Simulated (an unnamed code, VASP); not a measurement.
# Two plane-wave programs on ScSiRh3

Contents of POSCAR:

```
ScSiRh3
1.0
    4.3153860000      0.0000000000      0.0000000000
    0.0000000000      4.3153860000      0.0000000000
    0.0000000000      0.0000000000      4.3153860000
Sc Rh Si
1 3 1
Direct
    0.0000000000      0.0000000000      0.0000000000
    0.0000000000      0.5000000000      0.5000000000
    0.5000000000      0.0000000000      0.5000000000
    0.5000000000      0.5000000000      0.0000000000
    0.5000000000      0.5000000000      0.5000000000
```

Contents of INCAR.step1:

```
SYSTEM = ScSiRh3
PREC = Accurate
ENCUT = 550
ISMEAR = 0
SIGMA = 0.1138
LREAL = .FALSE.
LASPH = .TRUE.
NELM = 120
NBANDS = 38
GGA = PE
ALGO = Normal
EDIFF = 1E-5
LWAVE = .TRUE.
LCHARG = .FALSE.
GGA_COMPAT = .FALSE.
```

File INCAR.step2:

```
SYSTEM = ScSiRh3
PREC = Accurate
ENCUT = 550
EDIFF = 1E-6
ISMEAR = 0
SIGMA = 0.1138
LREAL = .FALSE.
LASPH = .TRUE.
NELM = 120
ALGO = Normal
ISIF = 2
LWAVE = .FALSE.
LCHARG = .FALSE.
METAGGA = R2SCAN
LMIXTAU = .TRUE.
NBANDS = 38
ISTART = 1
GGA_COMPAT = .FALSE.
```

Contents of KPOINTS:

```
Automatic mesh
0
G
  6 6 6
  0 0 0
```

Input for the unnamed code:

```yaml
crystal:
  lattice:
    - [4.315386, 0.0, 0.0]
    - [0.0, 4.315386, 0.0]
    - [0.0, 0.0, 4.315386]
  atoms:
    - { symbol: Sc, position: [0.0, 0.0, 0.0] }
    - { symbol: Rh, position: [0.0, 0.5, 0.5] }
    - { symbol: Rh, position: [0.5, 0.0, 0.5] }
    - { symbol: Rh, position: [0.5, 0.5, 0.0] }
    - { symbol: Si, position: [0.5, 0.5, 0.5] }
  symmetry: { tolerance: 0.0003 }
kpoints:
  mp_grid: { grid: [6, 6, 6], shift: [0, 0, 0] }
  band_path:
    path:
      - [0.0, 0.0, 0.0]
      - [0.0, 0.5, 0.0]
      - [0.5, 0.5, 0.0]
      - [0.0, 0.0, 0.0]
      - [0.5, 0.5, 0.5]
      - [0.0, 0.5, 0.0]
    npoints: 10
magnetization:
  spin_polarized: false
scf:
  occupations: { method: gaussian, width: 0.1138 }
  lower_state_search: "off"
  max_iter: 200
hamiltonian:
  pseudopotentials: { kind: paw }
  xc: r2scan
basis:
  ecutwfc: 500
  fft_grid_basis: typed
output:
  forces: true
  stress: true
  eigenvalues: true
  bader: true
  populations: true
  elf: true
  write_potential: true
  volumetric_format: npy
  dos:
    e_range: [-12, 8]
    de: 0.05
    projected: { site_lists: { Rh: [Rh], Sc: [Sc], Si: [Si] } }
checkpoint:
  read: saved_state
```

Alike in both runs: task single point; functional r2SCAN; k mesh 6 × 6 × 6; occupations gaussian, width 0.1138 eV; no spin polarisation.

|  | VASP | unnamed code |
| --- | --- | --- |
| version | VASP 6.6.1 | unnamed code |
| potentials or method | VASP PAW PBE potentials, release 64 (Sc_sv, Rh_pv, Si), cutoff 550 eV | PAW plane waves |
| valence electrons in the cell | 60 | 66 |

```tsv
	VASP	unnamed code	unnamed code less VASP
pressure (GPa)	6.3	5.6	-0.66
```

VASP's potentials were made for PBE, not for r2SCAN. VASP's potentials hold 60 valence electrons a cell and the unnamed code's 66, so a difference there can come from the potentials and not from the codes.
